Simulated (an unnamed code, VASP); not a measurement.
## Ni in VASP and in the unnamed code

```
Ni
1.0
     1.22175    0.70538    1.99440
    -1.22175    0.70538    1.99440
     0.00000   -1.41076    1.99440
Ni
1
Direct
  0.00000 0.00000 0.00000
```

Alike in both runs: functional PBEsol; k mesh 9 × 9 × 9; occupations gaussian, width 0.1 eV; no spin polarisation.

The unnamed code relaxed the structure, and its values are those at the end. VASP's run is a single point on that final structure, the one shown.

|  | VASP | unnamed code |
| --- | --- | --- |
| version | VASP 6.6.1 | unnamed code |
| potentials or method | VASP PAW PBE potentials, release 64 (Ni) | scalar-relativistic, plane waves, PAW |
| plane-wave cutoff (eV) | 600 | 420 |
| valence electrons in the cell | 10 | 18 |

|  | VASP | unnamed code | unnamed code less VASP |
| --- | --- | --- | --- |
| gap on the k mesh at the Fermi level (eV) | none | none | - |
| pressure (GPa) | -0.2 | -0.1 | +0.12 |

VASP's potentials were made for PBE, not for PBEsol. A gap of «none» marks a metal or a gap that the smearing closes. With one functional, cell and mesh, what is left measures potentials, basis and numerics. VASP's potentials hold 10 valence electrons a cell and the unnamed code's 18, so a difference there can come from the potentials and not from the codes.
